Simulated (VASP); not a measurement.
Set up this calculation in VASP 6.6.1, as the native input.

```yaml
Task: single point
Functional: r2SCAN
Dispersion: rVV10
Potentials_or_basis: VASP PAW PBE potentials, release 64 (C)
Cutoff: 660 eV
k_mesh: 12 × 12 × 12
Occupations: gaussian, width 0.02 eV
Spin: no spin polarisation
Dipole_correction: no
Further_INCAR_settings: ALGO = Normal; EDIFF = 1e-06; NBANDS = 11
```

C:

```xyz
2
Lattice="0.0000 1.7789 1.7789 1.7789 0.0000 1.7789 1.7789 1.7789 0.0000" Properties=species:S:1:pos:R:3 pbc="T T T"
C     0.0000    0.0000    0.0000
C     0.8895    0.8895    0.8895
```

The input as run:

POSCAR

```
C
1.0
    0.0000000000      1.7789244055      1.7789244055
    1.7789244055      0.0000000000      1.7789244055
    1.7789244055      1.7789244055      0.0000000000
C
2
Direct
    0.0000000000      0.0000000000      0.0000000000
    0.2500000000      0.2500000000      0.2500000000
```

INCAR.step1

```
SYSTEM = C
PREC = Accurate
ENCUT = 660
ISMEAR = 0
SIGMA = 0.02
LREAL = .FALSE.
LASPH = .TRUE.
NELM = 120
NBANDS = 11
GGA = PE
ALGO = Normal
EDIFF = 1E-5
LWAVE = .TRUE.
LCHARG = .FALSE.
GGA_COMPAT = .FALSE.
```

INCAR.step2

```
SYSTEM = C
PREC = Accurate
ENCUT = 660
EDIFF = 1E-6
ISMEAR = 0
SIGMA = 0.02
LREAL = .FALSE.
LASPH = .TRUE.
NELM = 120
ALGO = Normal
ISIF = 2
LWAVE = .FALSE.
LCHARG = .TRUE.
METAGGA = R2SCAN
LMIXTAU = .TRUE.
LUSE_VDW = .TRUE.
IVDW_NL = 2
BPARAM = 11.95
CPARAM = 0.0093
LELF = .TRUE.
LVHAR = .TRUE.
NBANDS = 11
ISTART = 1
GGA_COMPAT = .FALSE.
```

KPOINTS

```
regular mesh
0
G
  12 12 12
  0 0 0
```

Potentials or basis: VASP PAW PBE potentials, release 64 (C).

Run with:

```console
$ cat potpaw_PBE.64/C/POTCAR > POTCAR
$ cp INCAR.step1 INCAR
$ mpirun -np 1 vasp_std > vasp.out
$ cp INCAR.step2 INCAR
$ mpirun -np 1 vasp_std > vasp.out
```

Results of the run:

The pressure is 0.2 GPa. The band gap on the k mesh is 4.33 eV (least direct gap 5.85 eV).

Caveat: the PAW data sets were made with another functional, which shifts forces and pressure a little.

It took 48 s on 1 thread of Intel Xeon 8481C (shared host), peak memory 0.21 GiB.
